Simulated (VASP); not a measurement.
# In27As26S (a cell with a defect) in VASP: single point with PBE

Aim: the single point of In27As26S (a cell with a defect) with PBE.

Program: VASP 6.6.1. These are calculated values, not measurements. Logs are shortened: lines on timing, memory, paths and dates and some standing lists are left out, and cuts for length are marked.

## 1. The cell of the first run

The cell holds a defect, 54 atoms: a = 12.804 Å, b = 12.804 Å, c = 12.804 Å, α = 60.00°, β = 60.00°, γ = 60.00°.

## 2. Single point, PBE

INCAR

```
SYSTEM = In27As26S
PREC     = Accurate       ! precision mode
ENCUT    = 520            ! plane-wave cutoff, eV
EDIFF    = 1E-7           ! SCF threshold, eV
ISMEAR   = -1             ! smearing method
SIGMA    = 0.01           ! smearing width, eV
LREAL    = Auto         
LASPH    = .TRUE.         ! aspherical terms in the spheres
NELM     = 60             ! most SCF steps
ALGO     = Normal         ! electronic algorithm
ISIF     = 2              ! what is computed and relaxed
LWAVE    = .FALSE.        ! write WAVECAR
LCHARG   = .FALSE.        ! write CHGCAR
GGA      = PE             ! functional
NELECT   = 486.0        
NBANDS   = 276            ! bands
LUSENCCL = .FALSE.
```

KPOINTS

```
regular mesh
0
G
  2 2 2
  0 0 0
```

POSCAR

```
In27As26S
1.0
    0.0000000000      9.0540000000      9.0540000000
    9.0540000000      0.0000000000      9.0540000000
    9.0540000000      9.0540000000      0.0000000000
In S As
27 1 26
Direct
   -0.0008898571     -0.0008898571     -0.0008898571
   -0.0008898571     -0.0008898571      0.3360029047
   -0.0003935889     -0.0003935889      0.6670602556
   -0.0008898571      0.3360029047     -0.0008898571
   -0.0010949079      0.3341731278      0.3341731278
   -0.0010949079      0.3341731278      0.6660819856
   -0.0003935889      0.6670602556     -0.0003935889
   -0.0010949079      0.6660819856      0.3341731278
   -0.0003935889      0.6670602556      0.6670602556
    0.3360029047     -0.0008898571     -0.0008898571
    0.3341731278     -0.0010949079      0.3341731278
    0.3341731278     -0.0010949079      0.6660819856
    0.3341731278      0.3341731278     -0.0010949079
    0.3333333333      0.3333333333      0.3333333333
    0.3341731278      0.3341731278      0.6660819856
    0.3341731278      0.6660819856     -0.0010949079
    0.3341731278      0.6660819856      0.3341731278
    0.3335240065      0.6666031089      0.6666031089
    0.6670602556     -0.0003935889     -0.0003935889
    0.6660819856     -0.0010949079      0.3341731278
    0.6670602556     -0.0003935889      0.6670602556
    0.6660819856      0.3341731278     -0.0010949079
    0.6660819856      0.3341731278      0.3341731278
    0.6666031089      0.3335240065      0.6666031089
    0.6670602556      0.6670602556     -0.0003935889
    0.6666031089      0.6666031089      0.3335240065
    0.6666031089      0.6666031089      0.6666031089
    0.0833333333      0.0833333333      0.0833333333
    0.0842326088      0.0842326088      0.4152923796
    0.0842326088      0.0842326088      0.7495757362
    0.0842326088      0.4152923796      0.0842326088
    0.0837107639      0.4165408565      0.4165408565
    0.0842326088      0.4152923796      0.7495757362
    0.0842326088      0.7495757362      0.0842326088
    0.0842326088      0.7495757362      0.4152923796
    0.0837769633      0.7498521234      0.7498521234
    0.4152923796      0.0842326088      0.0842326088
    0.4165408565      0.0837107639      0.4165408565
    0.4152923796      0.0842326088      0.7495757362
    0.4165408565      0.4165408565      0.0837107639
    0.4165408565      0.4165408565      0.4165408565
    0.4169956393      0.4169956393      0.7496710273
    0.4152923796      0.7495757362      0.0842326088
    0.4169956393      0.7496710273      0.4169956393
    0.4169956393      0.7496710273      0.7496710273
    0.7495757362      0.0842326088      0.0842326088
    0.7495757362      0.0842326088      0.4152923796
    0.7498521234      0.0837769633      0.7498521234
    0.7495757362      0.4152923796      0.0842326088
    0.7496710273      0.4169956393      0.4169956393
    0.7496710273      0.4169956393      0.7496710273
    0.7498521234      0.7498521234      0.0837769633
    0.7496710273      0.7496710273      0.4169956393
    0.7498521234      0.7498521234      0.7498521234
```

Potentials or basis: VASP PAW PBE potentials, release 64 (In_d, S, As).

On the command line:

```sh
cat potpaw_PBE.64/In_d/POTCAR potpaw_PBE.64/S/POTCAR potpaw_PBE.64/As/POTCAR > POTCAR
mpirun -np 1 vasp_std > vasp.out
```

OUTCAR:

```text
SYSTEM = In27As26S
   PREC = Accurate
   ENCUT = 520
   EDIFF = 1E-7
   ISMEAR = -1
   LREAL = Auto
   LASPH = .TRUE.
   NELM = 60
   ISIF = 2
   GGA = PE
   NELECT = 486.0

 ion  position               nearest neighbor table
   1  0.999  0.999  0.999-  30 2.61  34 2.61  46 2.61  28 2.64
   2  0.999  0.999  0.336-  29 2.61  35 2.61  47 2.61  28 2.64
   3  1.000  1.000  0.667-  36 2.61  48 2.61  29 2.63  30 2.63
   4  0.999  0.336  0.999-  31 2.61  33 2.61  49 2.61  28 2.64
   5  0.999  0.334  0.334-  50 2.61  32 2.61  29 2.61  31 2.61
   6  0.999  0.334  0.666-  51 2.61  32 2.61  30 2.61  33 2.61
[... 46 lines left out ...]
  53  0.750  0.750  0.417-   8 2.61  20 2.61  27 2.61  26 2.61
  54  0.750  0.750  0.750-  27 2.61  21 2.61  25 2.61   9 2.61

  LATTYP: Found a face centered cubic cell.
 ALAT       =    18.1080000000

  Lattice vectors:

 A1 = (   0.0000000000,   9.0540000000,   9.0540000000)
 A2 = (   9.0540000000,   0.0000000000,   9.0540000000)
 A3 = (   9.0540000000,   9.0540000000,   0.0000000000)

Analysis of symmetry for initial positions (statically):
=====================================================================
 Subroutine PRICEL returns:
 Original cell was already a primitive cell.

 Routine SETGRP: Setting up the symmetry group for a
 face centered cubic supercell.

 Subroutine GETGRP returns: Found 24 space group operations
 (whereof  6 operations were pure point group operations)
 out of a pool of 48 trial point group operations.

The static configuration has the point symmetry C_3v.
 The point group associated with its full space group is T_d .

Analysis of symmetry for dynamics (positions and initial velocities):
=====================================================================
 Subroutine PRICEL returns:
 Original cell was already a primitive cell.

 Routine SETGRP: Setting up the symmetry group for a
 face centered cubic supercell.

 Subroutine GETGRP returns: Found 24 space group operations
 (whereof  6 operations were pure point group operations)
 out of a pool of 48 trial point group operations.

The dynamic configuration has the point symmetry C_3v.
 The point group associated with its full space group is T_d .

 Subroutine INISYM returns: Found 24 space group operations
 (whereof  6 operations are pure point group operations),
 and found     1 'primitive' translations

----------------------------------------------------------------------------------------

                                     Primitive cell

  volume of cell :    1484.4018

  direct lattice vectors                    reciprocal lattice vectors
     0.000000000  9.054000000  9.054000000    -0.055224210  0.055224210  0.055224210
     9.054000000  0.000000000  9.054000000     0.055224210 -0.055224210  0.055224210
     9.054000000  9.054000000  0.000000000     0.055224210  0.055224210 -0.055224210

  length of vectors
    12.804289594 12.804289594 12.804289594     0.095651138  0.095651138  0.095651138

  position of ions in fractional coordinates (direct lattice)
     0.999110143  0.999110143  0.999110143
     0.999110143  0.999110143  0.336002905
     0.999606411  0.999606411  0.667060256
     0.999110143  0.336002905  0.999110143
     0.998905092  0.334173128  0.334173128
     0.998905092  0.334173128  0.666081986
[... 46 lines left out ...]
     0.749671027  0.749671027  0.416995639
     0.749852123  0.749852123  0.749852123

  ion indices of the primitive-cell ions
   primitive index   ion index
                 1           1
                 2           2
                 3           3
                 4           4
                 5           5
                 6           6
[... 46 lines left out ...]
                53          53
                54          54

----------------------------------------------------------------------------------------

 KPOINTS: regular mesh

Automatic generation of k-mesh.
 Grid dimensions read from file:
 generate k-points for:    2    2    2

 Generating k-lattice:

  Cartesian coordinates                     Fractional coordinates (reciprocal lattice)
    -0.027612105  0.027612105  0.027612105     0.500000000  0.000000000  0.000000000
     0.027612105 -0.027612105  0.027612105     0.000000000  0.500000000  0.000000000
     0.027612105  0.027612105 -0.027612105     0.000000000  0.000000000  0.500000000

  Length of vectors
     0.047825569  0.047825569  0.047825569

  Shift w.r.t. Gamma in fractional coordinates (k-lattice)
     0.000000000  0.000000000  0.000000000

 Subroutine IBZKPT returns following result:
 ===========================================

 Found      3 irreducible k-points:

 Following reciprocal coordinates:
            Coordinates               Weight
  0.000000  0.000000  0.000000      1.000000
  0.500000  0.000000  0.000000      4.000000
  0.500000  0.500000  0.000000      3.000000
   k-points           NKPTS =      3   k-points in BZ     NKDIM =      3   number of bands    NBANDS=    276
   number of dos      NEDOS =    301   number of ions     NIONS =     54
   total plane-waves  NPLWV = 884736
   dimension x,y,z NGX =    96 NGY =   96 NGZ =   96
   dimension x,y,z NGXF=   192 NGYF=  192 NGZF=  192
   ions per type =              27   1  26
   NGX,Y,Z   is equivalent  to a cutoff of  12.46, 12.46, 12.46 a.u.
   NGXF,Y,Z  is equivalent  to a cutoff of  24.93, 24.93, 24.93 a.u.
 SYSTEM =  In27As26S
   PREC   = accura    normal or accurate (medium, high low for compatibility)
   ISTART =      0    job   : 0-new  1-cont  2-samecut
   ICHARG =      2    charge: 1-file 2-atom 10-const
   ISPIN  =      1    spin polarized calculation?
   LNONCOLLINEAR =      F non collinear calculations
   LSORBIT =      F    spin-orbit coupling
   LASPH  =      T    aspherical Exc in radial PAW
   ENCUT  =  520.0 eV  38.22 Ry    6.18 a.u.  23.81 23.81 23.81*2*pi/ulx,y,z
   NELM   =     60;   NELMIN=  2; NELMDL= -5     # of ELM steps
   EDIFF  = 0.1E-06   stopping-criterion for ELM
   LREAL  =      T    real-space projection
   EDIFFG = 0.1E-05   stopping-criterion for IOM
   NSW    =      0    number of steps for IOM
   IBRION =     -1    ionic relax: 0-MD 1-quasi-New 2-CG
   NFREE  =      0    steps in history (QN), initial steepest desc. (CG)
   ISIF   =      2    stress and relaxation
   ISYM   =      2    0-nonsym 1-usesym 2-fastsym
   POTIM  = 0.5000    time-step for ionic-motion
   TEBEG  =    0.0;   TEEND  =   0.0 temperature during run
   PSTRESS=    0.0 pullay stress
   NELECT =     486.0000    total number of electrons
   NUPDOWN=      -1.0000    fix difference up-down
   EMIN   =  10.00;   EMAX   =-10.00  energy-range for DOS
   EFERMI =   0.00;   METHOD = LEGACY
   ISMEAR =    -1;   SIGMA  =   0.01  broadening in eV -4-tet -1-fermi 0-gaus
   EFERMI_NEDOS =   21; number of points for ismear=-14 and -15
   IALGO  =     38    algorithm
   IMIX   =      4    mixing-type and parameters
     AMIX     =   0.40;   BMIX     =  1.00
     AMIX_MAG =   1.60;   BMIX_MAG =  1.00
  volume/ion in A,a.u.               =      27.49       185.50
  Fermi-wavevector in a.u.,A,eV,Ry     =   1.128331  2.132236 17.321990  1.273130
  Thomas-Fermi vector in A             =   2.265020
   LORBIT       =      0    0 simple, 1 ext, 2 COOP (PROOUT), +10 PAW based schemes
   GGA     = PE    functional components
   LHFCALC =     F    Hartree Fock is set to
   AEXX    =    0.0000 exact exchange contribution
   IVDW    =     0    specifies the selected vdW correction
   LEPSILON=     F    determine dielectric tensor
   LRPA    =     F    only Hartree local field effects (RPA)
 non-spin polarized calculation
  energy-cutoff  :      520.00
  volume of cell :     1484.40
 maximum number of plane-waves:     40026
 NGX is ok and might be reduce to    96

 number of electron     485.9999864 magnetization

 Free energy of the ion-electron system (eV)
  ---------------------------------------------------
  ext. energy  EPLUGINS =         0.00000000
  ---------------------------------------------------
  free energy    TOTEN  =      -211.39614188 eV

  energy without entropy =     -211.39136802  energy(sigma->0) =     -211.39375495

 E-fermi :   4.5326     XC(G=0):  -9.0863

 val. band max:        4.5256926629   @ k =   0.0000   0.0000   0.0000
 cond. band min:       5.3901258229   @ k =   0.0000   0.0000   0.0000
 fundamental gap:      0.8644331600
 Fermi energy:         4.5326239968

 k-point     1 :       0.0000    0.0000    0.0000
  band No.  band energies     occupation
      1     -10.3835      2.00000
      2     -10.1115      2.00000
      3     -10.1115      2.00000
      4     -10.1018      2.00000
      5     -10.1018      2.00000
      6     -10.1018      2.00000
[... 247 lines left out ...]
    254       6.4135      0.00000
    255       6.4135      0.00000

 k-point     2 :       0.5000    0.0000    0.0000
  band No.  band energies     occupation
      1     -10.3837      2.00000
      2     -10.1129      2.00000
      3     -10.1129      2.00000
      4     -10.1012      2.00000
      5     -10.1012      2.00000
      6     -10.1010      2.00000
[... 247 lines left out ...]
    254       6.7276      0.00000
    255       6.7985      0.00000

 k-point     3 :       0.5000    0.5000    0.0000
  band No.  band energies     occupation
      1     -10.3838      2.00000
      2     -10.1139      2.00000
      3     -10.1128      2.00000
      4     -10.1009      2.00000
      5     -10.1009      2.00000
      6     -10.1001      2.00000
[... 247 lines left out ...]
    254       6.8046      0.00000
    255       6.8234      0.00000
 [bands above 255 left out]

------------------------ aborting loop because EDIFF is reached ----------------------------------------

  FORCE on cell =-STRESS in cart. coord.  units (eV):
  Direction    XX          YY          ZZ          XY          YZ          ZX
  --------------------------------------------------------------------------------------
  -------------------------------------------------------------------------------------
  Total       29.7147864     29.7147864     29.7147864     -0.0000000      0.0000000      0.0000000
  in kB       32.0724199     32.0724199     32.0724199     -0.0000000      0.0000000      0.0000000
  external PRESSURE =      32.0724199 kB  Pullay stress =       0.0000000 kB

 VOLUME and BASIS-vectors are now :
 -----------------------------------------------------------------------------
  energy-cutoff  :      520.00
  volume of cell :     1484.40
      direct lattice vectors                 reciprocal lattice vectors
     0.000000000  9.054000000  9.054000000    -0.055224210  0.055224210  0.055224210
     9.054000000  0.000000000  9.054000000     0.055224210 -0.055224210  0.055224210
     9.054000000  9.054000000  0.000000000     0.055224210  0.055224210 -0.055224210

 POSITION                                       TOTAL-FORCE (eV/Angst)
 -----------------------------------------------------------------------------------
     18.09189     18.09189     18.09189        -0.003812     -0.003812     -0.003812
     12.08811     12.08811     18.09189         0.003812      0.003812     -0.003812
     15.09000     15.09000     18.10087         0.000000      0.000000     -0.015893
     12.08811     18.09189     12.08811         0.003812     -0.003812      0.003812
      6.05121     12.06969     12.06969         0.014653     -0.002318     -0.002318
      9.05631     15.07479     12.06969         0.002318     -0.014653     -0.002318
[... 46 lines left out ...]
     10.56300     10.56300     13.57504        -0.000000      0.000000     -0.000029
     13.57832     13.57832     13.57832         0.004813      0.004813      0.004813
 -----------------------------------------------------------------------------------
    total drift:                               -0.000011     -0.000011     -0.000013

  FREE ENERGIE OF THE ION-ELECTRON SYSTEM (eV)
  ---------------------------------------------------
  free  energy   TOTEN  =      -211.3961418751 eV

  energy  without entropy=     -211.3913680189  energy(sigma->0) =     -211.39375495
```

Wall time 4.3 min (1 × NVIDIA H100 80GB with 1 thread of AMD EPYC 7R13 (Zen 3), shared host); peak memory 2.6 GiB.

Results:

* Free energy: -211.3961 eV
* Largest force: 0.017 eV/Å

Forces on the atoms (eV/Å):
```
In  -0.004 -0.004 -0.004
In   0.004  0.004 -0.004
In   0.000  0.000 -0.016
In   0.004 -0.004  0.004
In   0.015 -0.002 -0.002
In   0.002 -0.015 -0.002
In   0.000 -0.016  0.000
In   0.002 -0.002 -0.015
In   0.016  0.000  0.000
In  -0.004  0.004  0.004
In  -0.002  0.015 -0.002
In  -0.015  0.002 -0.002
In  -0.002 -0.002  0.015
In   0.000  0.000  0.000
In   0.002  0.002  0.015
In  -0.015 -0.002  0.002
In   0.002  0.015  0.002
In   0.010 -0.010 -0.010
In  -0.016  0.000  0.000
In  -0.002  0.002 -0.015
In   0.000  0.016  0.000
In  -0.002 -0.015  0.002
In   0.015  0.002  0.002
In  -0.010  0.010 -0.010
In   0.000  0.000  0.016
In  -0.010 -0.010  0.010
In   0.010  0.010  0.010
S    0.000  0.000  0.000
As  -0.004 -0.004  0.010
As   0.004  0.004  0.010
As  -0.004  0.010 -0.004
As   0.003 -0.003 -0.003
As  -0.010  0.004 -0.004
As   0.004  0.010  0.004
As  -0.010 -0.004  0.004
As   0.005 -0.005 -0.005
As   0.010 -0.004 -0.004
As  -0.003  0.003 -0.003
As   0.004 -0.010 -0.004
As  -0.003 -0.003  0.003
As   0.003  0.003  0.003
As   0.000  0.000  0.000
As   0.004 -0.004 -0.010
As   0.000  0.000  0.000
As   0.000  0.000  0.000
As   0.010  0.004  0.004
As  -0.004 -0.010  0.004
As  -0.005  0.005 -0.005
As  -0.004  0.004 -0.010
As   0.000  0.000  0.000
As   0.000  0.000  0.000
As  -0.005 -0.005  0.005
As   0.000  0.000  0.000
As   0.005  0.005  0.005
```

Levels at points of the mesh, in eV from the Fermi level:
```csv
k point,band 240,band 241,band 242,band 243,band 244,band 245,band 246,band 247
"(0.00, 0.00, 0.00)",-0.74,-0.23,-0.01,-0.01,-0.01,0.86,1.13,1.13
"(0.50, 0.00, 0.00)",-0.37,-0.37,-0.26,-0.26,0.91,1.20,1.26,1.90
"(0.50, 0.50, 0.00)",-0.49,-0.49,-0.41,-0.41,1.54,1.73,1.85,2.13
```

Caveat: the cell carries a net charge on a neutralising background, which shifts energy and pressure; the cell is charged against a uniform background, so pressure and absolute levels hang on convention; spin-orbit coupling is left out, which moves the levels of the heavy elements.
